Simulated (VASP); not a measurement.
# CsZnI3 (Pm-3m) in VASP: settings compared

CsZnI3 is run at these levels: PBE, r2SCAN; tasks: single point.

Everything below comes from runs of VASP 6.6.1. Logs are shortened: lines on timing, memory, paths and dates and some standing lists are left out, and cuts for length are marked.

### Step 1. The cell of the first run

Symmetry: Pm-3m, No. 221, cubic system. The conventional cell has a = 5.933 Å, b = 5.933 Å, c = 5.933 Å, α = 90.00°, β = 90.00°, γ = 90.00°. Cs (site symmetry m-3m) has 12 I at 4.20 Å and 8 Zn at 5.14 Å within 5.5 Å. Zn (site symmetry m-3m) has 6 I at 2.97 Å within 3.9 Å. I (site symmetry 4/mmm) has 2 Zn at 2.97 Å within 3.9 Å.

### Step 2. Single point, PBE (41.76 Å³/atom)

The input, INCAR:

```
ALGO = Normal
EDIFF = 1E-6
ENCUT = 500
GGA = PE
GGA_COMPAT = False
ISIF = 2
ISMEAR = -1
LASPH = True
LCHARG = False
LREAL = False
LWAVE = False
NBANDS = 29
NELM = 120
PREC = Accurate
SIGMA = 0.02
```

The input, KPOINTS:

```
k-points
0
Gamma
  4 4 4
```

The input, POSCAR:

```
CsZnI3
1.0
    5.9327102771      0.0000000000      0.0000000000
    0.0000000000      5.9327102771      0.0000000000
    0.0000000000      0.0000000000      5.9327102771
Cs Zn I
1 1 3
Direct
    0.0000000000      0.0000000000      0.0000000000
    0.5000000000      0.5000000000      0.5000000000
    0.5000000000      0.5000000000      0.0000000000
    0.5000000000      0.0000000000      0.5000000000
    0.0000000000      0.5000000000      0.5000000000
```

Potentials or basis: VASP PAW PBE potentials, release 64 (Cs_sv, Zn, I).

On the command line:

```
> cat potpaw_PBE.64/Cs_sv/POTCAR potpaw_PBE.64/Zn/POTCAR potpaw_PBE.64/I/POTCAR > POTCAR
> mpirun -np 1 vasp_std > vasp.out
```

OUTCAR:

```text
EDIFF = 1E-6
   ENCUT = 500
   GGA = PE
   ISIF = 2
   ISMEAR = -1
   LASPH = True
   LREAL = False
   NELM = 120
   PREC = Accurate

 ion  position               nearest neighbor table
   1  0.000  0.000  0.000-
   2  0.500  0.500  0.500-   3 2.97   4 2.97   5 2.97   3 2.97   4 2.97   5 2.97
   3  0.500  0.500  0.000-   2 2.97   2 2.97
   4  0.500  0.000  0.500-   2 2.97   2 2.97
   5  0.000  0.500  0.500-   2 2.97   2 2.97

  LATTYP: Found a simple cubic cell.
 ALAT       =     5.9327102771

  Lattice vectors:

 A1 = (   5.9327102771,   0.0000000000,   0.0000000000)
 A2 = (   0.0000000000,   5.9327102771,   0.0000000000)
 A3 = (   0.0000000000,   0.0000000000,   5.9327102771)

Analysis of symmetry for initial positions (statically):
=====================================================================
 Subroutine PRICEL returns:
 Original cell was already a primitive cell.

 Routine SETGRP: Setting up the symmetry group for a
 simple cubic supercell.

 Subroutine GETGRP returns: Found 48 space group operations
 (whereof 48 operations were pure point group operations)
 out of a pool of 48 trial point group operations.

The static configuration has the point symmetry O_h .

Analysis of symmetry for dynamics (positions and initial velocities):
=====================================================================
 Subroutine PRICEL returns:
 Original cell was already a primitive cell.

 Routine SETGRP: Setting up the symmetry group for a
 simple cubic supercell.

 Subroutine GETGRP returns: Found 48 space group operations
 (whereof 48 operations were pure point group operations)
 out of a pool of 48 trial point group operations.

The dynamic configuration has the point symmetry O_h .

 Subroutine INISYM returns: Found 48 space group operations
 (whereof 48 operations are pure point group operations),
 and found     1 'primitive' translations

----------------------------------------------------------------------------------------

                                     Primitive cell

  volume of cell :     208.8139

  direct lattice vectors                    reciprocal lattice vectors
     5.932710277  0.000000000  0.000000000     0.168557026  0.000000000  0.000000000
     0.000000000  5.932710277  0.000000000     0.000000000  0.168557026  0.000000000
     0.000000000  0.000000000  5.932710277     0.000000000  0.000000000  0.168557026

  length of vectors
     5.932710277  5.932710277  5.932710277     0.168557026  0.168557026  0.168557026

  position of ions in fractional coordinates (direct lattice)
     0.000000000  0.000000000  0.000000000
     0.500000000  0.500000000  0.500000000
     0.500000000  0.500000000  0.000000000
     0.500000000  0.000000000  0.500000000
     0.000000000  0.500000000  0.500000000

  ion indices of the primitive-cell ions
   primitive index   ion index
                 1           1
                 2           2
                 3           3
                 4           4
                 5           5

----------------------------------------------------------------------------------------

 KPOINTS: k-points

Automatic generation of k-mesh.
 Grid dimensions read from file:
 generate k-points for:    4    4    4

 Generating k-lattice:

  Cartesian coordinates                     Fractional coordinates (reciprocal lattice)
     0.042139256  0.000000000  0.000000000     0.250000000  0.000000000  0.000000000
     0.000000000  0.042139256  0.000000000     0.000000000  0.250000000  0.000000000
     0.000000000  0.000000000  0.042139256     0.000000000  0.000000000  0.250000000

  Length of vectors
     0.042139256  0.042139256  0.042139256

  Shift w.r.t. Gamma in fractional coordinates (k-lattice)
     0.000000000  0.000000000  0.000000000

 Subroutine IBZKPT returns following result:
 ===========================================

 Found     10 irreducible k-points:

 Following reciprocal coordinates:
            Coordinates               Weight
  0.000000  0.000000  0.000000      1.000000
  0.250000  0.000000  0.000000      6.000000
  0.500000  0.000000  0.000000      3.000000
  0.250000  0.250000  0.000000     12.000000
  0.500000  0.250000  0.000000     12.000000
  0.500000  0.500000  0.000000      3.000000
  0.250000  0.250000  0.250000      8.000000
  0.500000  0.250000  0.250000     12.000000
  0.500000  0.500000  0.250000      6.000000
  0.500000  0.500000  0.500000      1.000000
   k-points           NKPTS =     10   k-points in BZ     NKDIM =     10   number of bands    NBANDS=     29
   number of dos      NEDOS =    301   number of ions     NIONS =      5
   total plane-waves  NPLWV = 110592
   dimension x,y,z NGX =    48 NGY =   48 NGZ =   48
   dimension x,y,z NGXF=    96 NGYF=   96 NGZF=   96
   ions per type =               1   1   3
   NGX,Y,Z   is equivalent  to a cutoff of  13.45, 13.45, 13.45 a.u.
   NGXF,Y,Z  is equivalent  to a cutoff of  26.90, 26.90, 26.90 a.u.
 SYSTEM =  unknown system
   PREC   = accura    normal or accurate (medium, high low for compatibility)
   ISTART =      0    job   : 0-new  1-cont  2-samecut
   ICHARG =      2    charge: 1-file 2-atom 10-const
   ISPIN  =      1    spin polarized calculation?
   LNONCOLLINEAR =      F non collinear calculations
   LSORBIT =      F    spin-orbit coupling
   LASPH  =      T    aspherical Exc in radial PAW
   ENCUT  =  500.0 eV  36.75 Ry    6.06 a.u.  10.82 10.82 10.82*2*pi/ulx,y,z
   NELM   =    120;   NELMIN=  2; NELMDL= -5     # of ELM steps
   EDIFF  = 0.1E-05   stopping-criterion for ELM
   LREAL  =      F    real-space projection
   EDIFFG = 0.1E-04   stopping-criterion for IOM
   NSW    =      0    number of steps for IOM
   IBRION =     -1    ionic relax: 0-MD 1-quasi-New 2-CG
   NFREE  =      0    steps in history (QN), initial steepest desc. (CG)
   ISIF   =      2    stress and relaxation
   ISYM   =      2    0-nonsym 1-usesym 2-fastsym
   POTIM  = 0.5000    time-step for ionic-motion
   TEBEG  =    0.0;   TEEND  =   0.0 temperature during run
   PSTRESS=    0.0 pullay stress
   NELECT =      42.0000    total number of electrons
   NUPDOWN=      -1.0000    fix difference up-down
   EMIN   =  10.00;   EMAX   =-10.00  energy-range for DOS
   EFERMI =   0.00;   METHOD = LEGACY
   ISMEAR =    -1;   SIGMA  =   0.02  broadening in eV -4-tet -1-fermi 0-gaus
   EFERMI_NEDOS =   21; number of points for ismear=-14 and -15
   IALGO  =     38    algorithm
   IMIX   =      4    mixing-type and parameters
     AMIX     =   0.40;   BMIX     =  1.00
     AMIX_MAG =   1.60;   BMIX_MAG =  1.00
  volume/ion in A,a.u.               =      41.76       281.83
  Fermi-wavevector in a.u.,A,eV,Ry     =   0.959190  1.812607 12.517987  0.920046
  Thomas-Fermi vector in A             =   2.088364
   LORBIT       =      0    0 simple, 1 ext, 2 COOP (PROOUT), +10 PAW based schemes
   GGA     = PE    functional components
   LHFCALC =     F    Hartree Fock is set to
   AEXX    =    0.0000 exact exchange contribution
   IVDW    =     0    specifies the selected vdW correction
   LEPSILON=     F    determine dielectric tensor
   LRPA    =     F    only Hartree local field effects (RPA)
 non-spin polarized calculation
  energy-cutoff  :      500.00
  volume of cell :      208.81
 maximum number of plane-waves:      5400
 NGX is ok and might be reduce to    48

 number of electron      41.9999995 magnetization

 Free energy of the ion-electron system (eV)
  ---------------------------------------------------
  ext. energy  EPLUGINS =         0.00000000
  ---------------------------------------------------
  free energy    TOTEN  =       -10.79189530 eV

  energy without entropy =      -10.78979878  energy(sigma->0) =      -10.79084704

 E-fermi :   1.2575     XC(G=0):  -7.9154

 val. band max:        1.2206310965   @ k =   0.5000   0.5000   0.5000
 cond. band min:       1.8323719737   @ k =   0.2500   0.0000   0.0000
 fundamental gap:      0.6117408772
 Fermi energy:         1.2575376897

 k-point     1 :       0.0000    0.0000    0.0000
  band No.  band energies     occupation
      1     -19.2384      2.00000
      2     -10.5374      2.00000
      3      -9.8488      2.00000
      4      -9.8488      2.00000
      5      -6.0648      2.00000
      6      -6.0648      2.00000
[... 21 lines left out ...]
     28       6.4464      0.00000
     29       9.1767      0.00000

 k-point     2 :       0.2500    0.0000    0.0000
  band No.  band energies     occupation
      1     -19.2379      2.00000
      2     -10.4607      2.00000
      3      -9.9285      2.00000
      4      -9.8460      2.00000
      5      -6.0580      2.00000
      6      -6.0580      2.00000
[... 21 lines left out ...]
     28       7.0994      0.00000
     29       8.2021      0.00000

 k-point     3 :       0.5000    0.0000    0.0000
  band No.  band energies     occupation
      1     -19.2374      2.00000
      2     -10.3481      2.00000
      3     -10.0439      2.00000
      4      -9.8433      2.00000
      5      -6.0511      2.00000
      6      -6.0511      2.00000
[... 21 lines left out ...]
     28       7.6531      0.00000
     29       8.4896      0.00000

 k-point     4 :       0.2500    0.2500    0.0000
  band No.  band energies     occupation
      1     -19.2374      2.00000
      2     -10.3839      2.00000
      3      -9.9509      2.00000
      4      -9.8904      2.00000
      5      -6.0594      2.00000
      6      -6.0514      2.00000
[... 21 lines left out ...]
     28       7.7227      0.00000
     29       7.8438      0.00000

 k-point     5 :       0.5000    0.2500    0.0000
  band No.  band energies     occupation
      1     -19.2370      2.00000
      2     -10.2656      2.00000
      3     -10.0456      2.00000
      4      -9.9039      2.00000
      5      -6.0535      2.00000
      6      -6.0448      2.00000
[... 21 lines left out ...]
     28       7.6812      0.00000
     29       8.0600      0.00000

 k-point     6 :       0.5000    0.5000    0.0000
  band No.  band energies     occupation
      1     -19.2365      2.00000
      2     -10.1003      2.00000
      3     -10.0474      2.00000
      4     -10.0474      2.00000
      5      -6.0556      2.00000
      6      -6.0556      2.00000
[... 21 lines left out ...]
     28       8.4121      0.00000
     29       8.4671      0.00000

 k-point     7 :       0.2500    0.2500    0.2500
  band No.  band energies     occupation
      1     -19.2370      2.00000
      2     -10.3124      2.00000
      3      -9.9453      2.00000
      4      -9.9453      2.00000
      5      -6.0690      2.00000
      6      -6.0690      2.00000
[... 21 lines left out ...]
     28       7.4930      0.00000
     29       8.1906      0.00000

 k-point     8 :       0.5000    0.2500    0.2500
  band No.  band energies     occupation
      1     -19.2365      2.00000
      2     -10.1982      2.00000
      3     -10.0425      2.00000
      4      -9.9396      2.00000
      5      -6.0787      2.00000
      6      -6.0605      2.00000
[... 21 lines left out ...]
     28       7.6105      0.00000
     29       7.9392      0.00000

 k-point     9 :       0.5000    0.5000    0.2500
  band No.  band energies     occupation
      1     -19.2361      2.00000
      2     -10.0664      2.00000
      3     -10.0394      2.00000
      4     -10.0394      2.00000
      5      -6.0812      2.00000
      6      -6.0812      2.00000
[... 21 lines left out ...]
     28       7.5132      0.00000
     29       7.9207      0.00000

 k-point    10 :       0.5000    0.5000    0.5000
  band No.  band energies     occupation
      1     -19.2358      2.00000
      2     -10.0312      2.00000
      3     -10.0312      2.00000
      4     -10.0312      2.00000
      5      -6.1067      2.00000
      6      -6.1067      2.00000
[... 21 lines left out ...]
     28       7.2314      0.00000
     29       7.2314      0.00000

------------------------ aborting loop because EDIFF is reached ----------------------------------------

  FORCE on cell =-STRESS in cart. coord.  units (eV):
  Direction    XX          YY          ZZ          XY          YZ          ZX
  --------------------------------------------------------------------------------------
  -------------------------------------------------------------------------------------
  Total       -1.2514430     -1.2514430     -1.2514430      0.0000000      0.0000000      0.0000000
  in kB       -9.6020120     -9.6020120     -9.6020120      0.0000000      0.0000000      0.0000000
  external PRESSURE =      -9.6020120 kB  Pullay stress =       0.0000000 kB

 VOLUME and BASIS-vectors are now :
 -----------------------------------------------------------------------------
  energy-cutoff  :      500.00
  volume of cell :      208.81
      direct lattice vectors                 reciprocal lattice vectors
     5.932710277  0.000000000  0.000000000     0.168557026  0.000000000  0.000000000
     0.000000000  5.932710277  0.000000000     0.000000000  0.168557026  0.000000000
     0.000000000  0.000000000  5.932710277     0.000000000  0.000000000  0.168557026

 POSITION                                       TOTAL-FORCE (eV/Angst)
 -----------------------------------------------------------------------------------
      0.00000      0.00000      0.00000         0.000000      0.000000      0.000000
      2.96636      2.96636      2.96636         0.000000      0.000000      0.000000
      2.96636      2.96636      0.00000         0.000000      0.000000      0.000000
      2.96636      0.00000      2.96636         0.000000      0.000000      0.000000
      0.00000      2.96636      2.96636         0.000000      0.000000      0.000000
 -----------------------------------------------------------------------------------
    total drift:                                0.000000     -0.000000     -0.000000

  FREE ENERGIE OF THE ION-ELECTRON SYSTEM (eV)
  ---------------------------------------------------
  free  energy   TOTEN  =       -10.7918952977 eV

  energy  without entropy=      -10.7897987831  energy(sigma->0) =      -10.79084704
```

Wall time 98 s (1 thread of Intel Xeon 8481C, shared host); peak memory 0.34 GiB.

Results:

- Free energy: -10.7919 eV
- Pressure: -1.0 GPa
- Band gap on the k mesh: zero (bands 21 and 22 overlap by 0.37 eV)

Caveat: semilocal functionals underestimate gaps, and a narrow one can read as zero; spin-orbit coupling is left out, which moves the levels of the heavy elements.

### Step 3. Single point, PBE (38.22 Å³/atom)

This run uses another cell than the first one, of 38.22 Å³/atom.

The input, INCAR:

```
ALGO = Normal
EDIFF = 1E-6
ENCUT = 500
GGA = PE
GGA_COMPAT = F
ISIF = 2
ISMEAR = -1
LASPH = T
LCHARG = T
LELF = T
LREAL = F
LVHAR = T
LWAVE = F
NBANDS = 29
NELM = 120
PREC = Accurate
SIGMA = 0.02
```

KPOINTS is that of step 2.

Changes to POSCAR since step 2:

```diff
@@ -2,5 +2,5 @@
 1.0
-    5.9327102771      0.0000000000      0.0000000000
-    0.0000000000      5.9327102771      0.0000000000
-    0.0000000000      0.0000000000      5.9327102771
+    5.7598136117      0.0000000000      0.0000000000
+    0.0000000000      5.7598136117      0.0000000000
+    0.0000000000      0.0000000000      5.7598136117
 Cs Zn I
```

Potentials or basis: VASP PAW PBE potentials, release 64 (Cs_sv, Zn, I).

On the command line:

```
> cat potpaw_PBE.64/Cs_sv/POTCAR potpaw_PBE.64/Zn/POTCAR potpaw_PBE.64/I/POTCAR > POTCAR
> mpirun -np 1 vasp_std > vasp.out
```

OUTCAR:

```text
EDIFF = 1E-6
   ENCUT = 500
   GGA = PE
   ISIF = 2
   ISMEAR = -1
   LASPH = T
   LREAL = F
   NELM = 120
   PREC = Accurate

 ion  position               nearest neighbor table
   1  0.000  0.000  0.000-
   2  0.500  0.500  0.500-   3 2.88   4 2.88   5 2.88   3 2.88   4 2.88   5 2.88
   3  0.500  0.500  0.000-   2 2.88   2 2.88
   4  0.500  0.000  0.500-   2 2.88   2 2.88
   5  0.000  0.500  0.500-   2 2.88   2 2.88

  LATTYP: Found a simple cubic cell.
[... 502 lines left out ...]
  Direction    XX          YY          ZZ          XY          YZ          ZX
  --------------------------------------------------------------------------------------
  -------------------------------------------------------------------------------------
  Total        0.8906528      0.8906528      0.8906528     -0.0000000     -0.0000000     -0.0000000
  in kB        7.4678178      7.4678178      7.4678178     -0.0000000     -0.0000000     -0.0000000
  external PRESSURE =       7.4678178 kB  Pullay stress =       0.0000000 kB

 VOLUME and BASIS-vectors are now :
 -----------------------------------------------------------------------------
  energy-cutoff  :      500.00
  volume of cell :      191.08
      direct lattice vectors                 reciprocal lattice vectors
     5.759813612  0.000000000  0.000000000     0.173616729  0.000000000  0.000000000
     0.000000000  5.759813612  0.000000000     0.000000000  0.173616729  0.000000000
     0.000000000  0.000000000  5.759813612     0.000000000  0.000000000  0.173616729

 POSITION                                       TOTAL-FORCE (eV/Angst)
 -----------------------------------------------------------------------------------
      0.00000      0.00000      0.00000         0.000000      0.000000      0.000000
      2.87991      2.87991      2.87991         0.000000      0.000000      0.000000
      2.87991      2.87991      0.00000         0.000000      0.000000      0.000000
      2.87991      0.00000      2.87991         0.000000      0.000000      0.000000
      0.00000      2.87991      2.87991         0.000000      0.000000      0.000000
 -----------------------------------------------------------------------------------
    total drift:                                0.000000     -0.000000     -0.000000

  FREE ENERGIE OF THE ION-ELECTRON SYSTEM (eV)
  ---------------------------------------------------
  free  energy   TOTEN  =       -10.8111359128 eV

  energy  without entropy=      -10.8090772746  energy(sigma->0) =      -10.81010659
```

OSZICAR:

```text
N       E                     dE             d eps       ncg     rms          rms(c)
DAV:   1     0.274075975907E+03    0.27408E+03   -0.16756E+04   580   0.125E+03
DAV:   2     0.164807869087E+02   -0.25760E+03   -0.24856E+03   688   0.255E+02
DAV:   3    -0.108260073035E+02   -0.27307E+02   -0.27220E+02   671   0.883E+01
DAV:   4    -0.114329064877E+02   -0.60690E+00   -0.60651E+00   718   0.144E+01
DAV:   5    -0.114484207371E+02   -0.15514E-01   -0.15514E-01   731   0.212E+00    0.505E+00
DAV:   6    -0.108706982071E+02    0.57772E+00   -0.12092E+00   685   0.200E+01    0.416E+00
DAV:   7    -0.108088606809E+02    0.61838E-01   -0.61093E-01   684   0.383E+00    0.165E+00
DAV:   8    -0.108103500726E+02   -0.14894E-02   -0.26627E-02   719   0.100E+00    0.562E-01
DAV:   9    -0.108110275359E+02   -0.67746E-03   -0.32453E-03   740   0.539E-01    0.549E-02
DAV:  10    -0.108110587044E+02   -0.31168E-04   -0.47880E-04   679   0.209E-01    0.313E-02
DAV:  11    -0.108111299211E+02   -0.71217E-04   -0.12999E-04   658   0.685E-02    0.121E-02
DAV:  12    -0.108111368501E+02   -0.69290E-05   -0.27440E-05   705   0.534E-02    0.836E-03
DAV:  13    -0.108111359128E+02    0.93728E-06   -0.27327E-06   585   0.194E-02
   1 F= -.10811136E+02 E0= -.10810107E+02  d E =-.205864E-02
```

It took 53 s on 1 thread of Intel Xeon (Emerald Rapids), shared host; peak memory 0.28 GiB.

What came out:

```yaml
Free_energy: -10.8111 eV
Pressure: 0.7 GPa
Band_gap_on_the_k_mesh: zero (bands 21 and 22 overlap by 0.41 eV)
```

Levels at points of the mesh, in eV from the Fermi level:
```tsv
k point	band 18	band 19	band 20	band 21	band 22	band 23	band 24	band 25
(0.00, 0.00, 0.00)	-0.92	-0.92	-0.44	-0.44	-0.44	4.15	4.44	4.44
(0.50, 0.00, 0.00)	-1.20	-1.20	-0.74	-0.74	2.15	4.74	5.75	5.84
(0.50, 0.50, 0.00)	-1.29	-1.29	-0.40	-0.07	3.45	4.58	4.58	5.99
(0.50, 0.50, 0.50)	-0.39	-0.03	-0.03	-0.03	3.92	3.92	3.92	4.68
```

Caveat: semilocal functionals underestimate gaps, and a narrow one can read as zero; spin-orbit coupling is left out, which moves the levels of the heavy elements.

[end of part 1 of 2]

The gap in the log of VASP goes by the Fermi energy; the results here count the filled bands.